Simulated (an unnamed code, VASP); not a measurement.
Two plane-wave programs on SnO

```xyz
2
Lattice="3.1033 0.0000 0.0000 0.0000 3.1033 0.0000 0.0000 0.0000 3.1033" Properties=species:S:1:pos:R:3 pbc="T T T"
Sn    0.0000    0.0000    0.0000
O     1.5517    1.5517    1.5517
```

Alike in both runs: functional PBE; dispersion D3(BJ); k mesh 12 × 12 × 12; occupations gaussian, width 0.1 eV; no spin polarisation.

The unnamed code relaxed the structure, and its values are those at the end. VASP's run is a single point on that final structure, the one shown.

|  | VASP | unnamed code |
| --- | --- | --- |
| version | VASP 6.6.1 | unnamed code |
| potentials or method | VASP PAW PBE potentials, release 64 (Sn_d, O), cutoff 600 eV | scalar-relativistic, plane waves, PAW |
| valence electrons in the cell | 20 | 20 |

|  | VASP | unnamed code | unnamed code less VASP |
| --- | --- | --- | --- |
| gap on the k mesh at the Fermi level (eV) | none | none | - |
| pressure (GPa) | -0.1 | 0.0 | +0.11 |

A gap of «none» marks a metal or a gap that the smearing closes.

Time and hardware:

|  | unnamed code | VASP |
| --- | --- | --- |
| wall time | 5.5 s | not given |
| run on | 2 threads | 1 core |
| processor | AMD EPYC (Zen 3) | AMD EPYC 9R14 (Zen 4) |
| launch command | `dft run input.yaml --threads 2 --pin off --max-ram 5120MiB --backend cpu --events-out ev --progress --plain --runs-dir out` | `mpirun -np 1 vasp_std > vasp.out` |

Each run was timed once on a host shared with other jobs, which can slow it. The unnamed code's time covers its whole relaxation, of 2 steps. The unnamed code was a development build. These times show the scale of the cost.
